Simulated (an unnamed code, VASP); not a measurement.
CaO in VASP and in the unnamed code

File INCAR:

```
PREC     = Accurate       # precision mode
ENCUT    = 600            # plane-wave cutoff, eV
EDIFF    = 1E-6           # SCF threshold, eV
ISMEAR   = 0              # smearing method
SIGMA    = 0.1            # smearing width, eV
LREAL    = False          # projectors in reciprocal space
LASPH    = True           # aspherical terms in the spheres
NELM     = 80             # most SCF steps
ALGO     = Normal         # electronic algorithm
ISIF     = 3              # what is computed and relaxed
LWAVE    = False          # write WAVECAR
LCHARG   = False          # write CHGCAR
GGA      = PE             # functional
IBRION   = 2              # ionic algorithm
NSW      = 90             # ionic steps
EDIFFG   = -0.04          # ionic threshold
```

The input KPOINTS:

```
regular mesh
0
Gamma
  6 6 6
```

The input POSCAR:

```
CaO
1.0
    3.2528547100      0.0000000000      0.0000000000
    0.0000000000      3.2528547100      0.0000000000
    0.0000000000      0.0000000000      3.2528547100
Ca O
1 1
Direct
    0.5000000000      0.5000000000      0.5000000000
    0.0000000000      0.0000000000      0.0000000000
```

Input for the unnamed code:

```yaml
crystal:
  lattice:
    - [3.25285471, 0.0, 0.0]
    - [0.0, 3.25285471, 0.0]
    - [0.0, 0.0, 3.25285471]
  atoms:
    - { symbol: Ca, position: [0.5, 0.5, 0.5] }
    - { symbol: O, position: [0.0, 0.0, 0.0] }
basis:
  ecutwfc: 420
kpoints:
  mp_grid: { grid: [6, 6, 6] }
hamiltonian:
  xc: pbe
scf:
  occupations: { method: gaussian, width: 0.1 }
  lower_state_search: "off"
output:
  forces: true
  stress: true
  eigenvalues: true
relax:
  adjacent_minimum: "off"
  f_tol: 0.04
  max_steps: 70
  cell: { stress_tol: 0.4 }
```

Change from the starting cell: species swapped into the NdAu type (Pm-3m, No. 221).

Alike in both runs: task relaxation of cell and atoms; functional PBE; k mesh 6 × 6 × 6; occupations gaussian, width 0.1 eV; no spin polarisation.

|  | VASP | unnamed code |
| --- | --- | --- |
| version | VASP 6.6.1 | unnamed code |
| potentials or method | VASP PAW PBE potentials, release 64 (Ca_sv, O), cutoff 600 eV | scalar-relativistic, plane waves, PAW |
| valence electrons in the cell | 16 | 16 |

The unnamed code gave:

| Property | Result |
| --- | --- |
| gap on the k mesh at the Fermi level, each at its own relaxed structure (eV) | 2.78 |
| relaxed volume (Å³/atom) | 12.65 |
| relaxed cell length with the largest relative difference (Å) | 2.936 |

Question: What did VASP give for the same quantities?

Answer: gap on the k mesh at the Fermi level, each at its own relaxed structure (eV): 2.77; relaxed volume (Å³/atom): 12.71; relaxed cell length with the largest relative difference (Å): 2.940.

Noted on VASP's run: the volume moved by over 15 %.

Run times:

|  | VASP | unnamed code |
| --- | --- | --- |
| wall time | not given | 3 s |
| run on | 1 core | 1 thread |
| processor | Intel Xeon 6975P-C (Granite Rapids) | Arm Neoverse V1 |
| launch command | `mpirun -np 1 vasp_std > vasp.out` | `dft run input.yaml --threads 1 --pin off --max-ram 2048MiB --backend cpu --events-out ev --progress --plain --runs-dir out` |

Each time is that of a single run on a shared host, so it is rough. The unnamed code's time covers its whole relaxation, of 4 steps. The unnamed code was a development build.
